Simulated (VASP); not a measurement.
Here is a VASP 6.6.1 calculation.

The input INCAR:

```
ALGO = Normal
DIPOL = 0.5 0.5 0.630
EDIFF = 1E-6
ENCUT = 400
GGA = PE
GGA_COMPAT = F
IDIPOL = 3
ISIF = 2
ISMEAR = 0
IVDW = 12
LASPH = T
LCHARG = T
LDIPOL = T
LELF = T
LREAL = F
LVACPOTAV = T
LVHAR = T
LWAVE = F
NBANDS = 19
NELM = 120
NELMDL = -8
PREC = Accurate
SIGMA = 0.04
```

The input KPOINTS:

```
k-points
0
Gamma
  12 12 1
```

Contents of POSCAR:

```
ZrSe2
1.0
    3.7014905926      0.0000000000      0.0000000000
   -1.8507452963      3.2055848851      0.0000000000
    0.0000000000      0.0000000000     24.2600000000
Se Zr
2 1
Direct
    0.6666666667      0.3333333333      0.5638279161
    0.3333333333      0.6666666667      0.6969834562
    0.0000000000      0.0000000000      0.6302572892
```

Potentials or basis: VASP PAW PBE potentials, release 64 (Se, Zr_sv).

Run with:

```sh
$ cat potpaw_PBE.64/Se/POTCAR potpaw_PBE.64/Zr_sv/POTCAR > POTCAR
$ mpirun -np 1 vasp_std > vasp.out
```

Q: What does it give for the dispersion energy per atom?

A: -0.280 eV.

Q: What does it give for the largest force?

A: 0.070 eV/Å.

Forces in eV/Å, atoms in the order of the input:
```
Se   0.000  0.000 -0.070
Se   0.000  0.000  0.016
Zr   0.000  0.000  0.054
```

The PBE+D3(BJ) single point behind this (3 atoms in its input) took 1.7 min of wall time on one MPI rank of Intel Xeon 8481C. The host was shared with other jobs, which can slow a run.
